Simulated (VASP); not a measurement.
**Si8O17 (a cell with a defect): single point with PBE**

System: Si8O17 (a cell with a defect).

```xyz
25
Lattice="-5.0263 5.0263 0.0000 -5.0263 -5.0263 0.0000 0.0000 0.0000 7.3717" Properties=species:S:1:pos:R:3 pbc="T T T"
Si   -2.5355   -2.4704    3.6794
Si   -4.9959    0.1105   -0.0061
Si   -7.2234   -2.4267    3.6622
Si   -5.0197   -4.9793   -0.1028
Si   -5.2234    2.6003    1.7654
Si   -2.4785    0.1160    5.4333
Si   -4.8774   -2.4699    1.7601
Si   -7.4967    0.0490    5.5395
O    -4.5579    1.3438    0.9767
O    -2.0523   -1.2286    4.6126
O    -4.4909   -3.7538    0.8377
O    -6.8998   -1.2186    4.7018
O    -4.3548    3.3140    3.0047
O    -1.2014    0.5982    6.3237
O    -3.6772   -1.8941    2.6835
O    -6.3020    0.5825    6.5127
O    -6.4375    2.0049    2.6467
O    -3.7511   -0.2368    6.3798
O    -5.9469   -3.0032    2.8597
O    -8.7797   -0.4708    6.3912
O    -5.6108    3.7974    0.7315
O    -2.8876    1.3403    4.4273
O    -5.3880   -1.2322    0.8348
O    -8.0004    1.2866    4.5991
O    -8.0303   -1.7513    2.3626
```

This cell differs from its parent crystal: with an interstitial atom, then relaxed in part.

| Property | Result |
| --- | --- |
| Program | VASP 6.6.1 |
| Task | single point |
| Functional | PBE |
| Potentials or basis | VASP PAW PBE potentials, release 64 (Si, O_h) |
| Cutoff | 1000 eV |
| k mesh | 2 × 2 × 2, shifted |
| Occupations | gaussian, width 0.01 eV |
| Spin | no spin polarisation |
| Dipole correction | no |
| Further INCAR settings | LREAL = Auto; ALGO = Normal; EDIFF = 1e-06; NBANDS = 85 |

The pressure is 0.7 GPa. The largest force is 0.023 eV/Å and the band gap on the k mesh is 4.35 eV.

Forces on the atoms (eV/Å):
```
Si   0.003 -0.005  0.006
Si   0.012 -0.005  0.009
Si  -0.003  0.003  0.011
Si   0.005 -0.022  0.004
Si  -0.017  0.010 -0.008
Si   0.006 -0.012 -0.013
Si   0.008  0.009 -0.003
Si  -0.003 -0.008 -0.005
O    0.017 -0.005 -0.003
O    0.009  0.004 -0.002
O    0.002  0.007 -0.006
O    0.007  0.003  0.006
O    0.000 -0.001  0.010
O   -0.003  0.013 -0.003
O   -0.007  0.007  0.000
O    0.000  0.014  0.002
O   -0.006 -0.014  0.005
O   -0.006  0.000 -0.003
O   -0.001 -0.007  0.005
O    0.001  0.002 -0.006
O   -0.001  0.005 -0.003
O   -0.008  0.003  0.001
O   -0.006 -0.008  0.001
O   -0.005  0.003  0.001
O   -0.003  0.005 -0.005
```

Stress tensor (GPa, compression positive):
```
 4.39 -0.07 -0.14
-0.07 -1.93  0.11
-0.14  0.11 -0.35
```

Levels at points of the mesh, in eV from the valence-band top:
```
           k point  band 64  band 65  band 66  band 67  band 68  band 69  band 70  band 71
(0.25, 0.25, 0.25)    -1.22    -1.04    -0.91    -0.03     4.35     5.60     7.09     7.27
```

Wall time 10 min on 1 thread of Intel(R) Xeon(R) Platinum 8488C (Sapphire Rapids) (shared host), peak memory 1 GiB.

Caveat: the cell differs from its parent crystal (with an interstitial atom, then relaxed in part).
